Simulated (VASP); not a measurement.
Set up this calculation in VASP 6.6.1, as the native input.

| Quantity | Value |
| --- | --- |
| Task | single point |
| Functional | PBE |
| Potentials or basis | VASP PAW PBE potentials, release 64 (Er, Cl) |
| Cutoff | 690 eV |
| k mesh | 6 × 6 × 4 |
| Occupations | gaussian, width 0.1 eV |
| Spin | no spin polarisation |
| Dipole correction | no |
| Second try | not_converged |
| Further INCAR settings | ALGO = All; EDIFF = 1e-06; NBANDS = 22 |

The structure of ErCl lies in POSCAR:

```
ErCl
1.0
    3.6907690100      0.0000000000      0.0000000000
    0.0000000000      3.6907690100      0.0000000000
    0.0000000000      0.0000000000      4.0969590800
Er Cl
1 1
Direct
    0.5000000000      0.5000000000      0.5000000000
    0.0000000000      0.0000000000      0.0000000000
```

The cell was generated, and may not be a known phase.

These files were run (other wordings do the same):

INCAR

```
PREC = Accurate ; ENCUT = 690
EDIFF = 1E-6 ; ISMEAR = 0
SIGMA = 0.1 ; LREAL = False
LASPH = True ; NELM = 300
ALGO = All ; ISIF = 2
LWAVE = False ; LCHARG = False
GGA = PE ; NBANDS = 22
GGA_COMPAT = False ; LMAXMIX = 6
ISEARCH = 1 ; KPAR = 4
```

KPOINTS

```
regular mesh
0
Gamma
  6 6 4
```

Potentials or basis: VASP PAW PBE potentials, release 64 (Er, Cl).

The run is started by

```bash
$ cat potpaw_PBE.64/Er/POTCAR potpaw_PBE.64/Cl/POTCAR > POTCAR
$ mpirun -np 4 vasp_std > vasp.out
```

It gave:

The pressure is -2.6 GPa and the band gap on the k mesh is zero (an odd number of electrons rules out a gap without spin polarisation).

Caveat: the k points lie up to 0.38 Å⁻¹ apart, too coarse for converged energies and pressures of a metal; spin-orbit coupling is left out, which moves the levels of the heavy elements; an odd number of electrons without spin polarisation forces a metal; a magnetic or distorted state may lie lower; the run has no spin polarisation; semilocal functionals describe open f shells poorly, which spoils levels, moments and volumes.

Run time: 92 s on 4 MPI ranks on Intel(R) Xeon(R) Platinum 8375C CPU @ 2.90GHz (Ice Lake) (shared host), peak memory 0.26 GiB a rank.
